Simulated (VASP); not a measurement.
A run of VASP 6.6.1 is set up as follows.

Contents of INCAR:

```
SYSTEM = HfN
PREC = Accurate
ENCUT = 600
EDIFF = 1E-8
ISMEAR = -1
SIGMA = 0.05
LREAL = .FALSE.
LASPH = .TRUE.
NELM = 100
ALGO = Normal
ISIF = 3
LWAVE = .FALSE.
LCHARG = .FALSE.
GGA = PS
NBANDS = 14
IBRION = 6
NFREE = 2
POTIM = 0.015
NSW = 1
```

File KPOINTS:

```
Automatic mesh
0
G
  18 18 18
  0 0 0
```

The input POSCAR:

```
HfN
1.0
    0.0000000000      2.2482255275      2.2482255275
    2.2482255275      0.0000000000      2.2482255275
    2.2482255275      2.2482255275      0.0000000000
Hf N
1 1
Direct
    0.0000000000      0.0000000000      0.0000000000
    0.5000000000      0.5000000000      0.5000000000
```

Potentials or basis: VASP PAW PBE potentials, release 64 (Hf_pv, N).

Command:

```bash
$ cat potpaw_PBE.64/Hf_pv/POTCAR potpaw_PBE.64/N/POTCAR > POTCAR
$ mpirun -np 1 vasp_std > vasp.out
```

**Question.** Estimate the elastic constants C11, C12, C44.

**Answer.** 625, 118, 124 GPa.

**Question.** Estimate the Voigt bulk modulus.

**Answer.** 287 GPa.

**Question.** Estimate the highest phonon frequency at Γ.

**Answer.** 506 cm⁻¹.

Elastic tensor in Voigt notation (GPa, in the Cartesian axes of the cell as first typed):
```
625 118 118   0   0   0
118 625 118   0   0   0
118 118 625   0   0   0
  0   0   0 124   0   0
  0   0   0   0 124   0
  0   0   0   0   0 124
```

Note on the elastic constants: the cell is under a tension of 1.3 GPa (a pressure of −1.3 GPa), the mean of the first three numbers on the first "in kB" line of OUTCAR. By the convention of its IBRION = 6 tables, VASP leaves the pressure out of the nine constants of the upper-left block (C11, C12, …, C33). The slopes of stress against strain, which give the moduli and decide stability, include it. So 1.3 GPa was taken from those nine, and the others, such as C44, are unchanged. That makes C11 625 GPa in place of 627, and the Voigt bulk modulus 287 GPa in place of 288.

Caveat: the cell is under stress, which shifts elastic constants; the PAW data sets were made with another functional, which shifts forces and pressure a little.

Time and hardware: the PBEsol elastic-constant run behind this (2 atoms in its input) needed 62 min of wall time on one MPI rank of Intel Xeon Platinum 8259CL (Skylake/Cascade Lake). The host was shared with other jobs.
